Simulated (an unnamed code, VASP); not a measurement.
## CaAl4O: VASP beside the unnamed code

```xyz
6
Lattice="2.7704 -4.1551 0.0000 2.7704 4.1551 0.0000 0.0000 0.0000 4.6614" Properties=species:S:1:pos:R:3 pbc="T T T"
Ca    0.0000    0.0000    0.0000
Al    2.7704   -1.2797    0.0000
Al    2.7704    1.2797    0.0000
Al    1.3852   -2.0776    2.3307
Al    1.3852    2.0776    2.3307
O     2.7704    0.0000    2.3307
```

Change from the starting cell: species swapped into the HoAlNi4 type (Cmmm, No. 65).

Alike in both runs: task single point; functional PBE; k mesh 4 × 4 × 4; occupations gaussian, width 0.1 eV; collinear spin.

|  | VASP | unnamed code |
| --- | --- | --- |
| version | VASP 6.6.1 | unnamed code |
| potentials or method | VASP PAW PBE potentials, release 64 (Ca_sv, Al, O) | scalar-relativistic, plane waves, PAW |
| plane-wave cutoff (eV) | 520 | 420 |
| valence electrons in the cell | 28 | 28 |

VASP gave:

- gap on the k mesh at the Fermi level (eV): none
- pressure (GPa): 0.2
- traceless stress, the component that is largest in VASP (GPa): 0.08
- net moment per atom (μB): 0.00

Problem. Estimate the unnamed code's values.

Solution. gap on the k mesh at the Fermi level (eV): none; pressure (GPa): 0.2; traceless stress, the component that is largest in VASP (GPa): 0.03; net moment per atom (μB): 0.00.

A gap of «none» marks a metal or a gap that the smearing closes. The unnamed code's warnings: seeded moment not kept.

Cost of the runs:

- unnamed code: 25 s of wall time on 1 thread of an Intel Xeon at 2.5 GHz (Skylake/Cascade Lake), started by `dft run input.yaml --threads 1 --pin off --max-ram 2560MiB --backend cpu --events-out ev --progress --plain --runs-dir out`.

Each run was timed once on a host shared with other jobs, which can slow it. A run may also have computed things that aren't shown. The unnamed code was a development build.
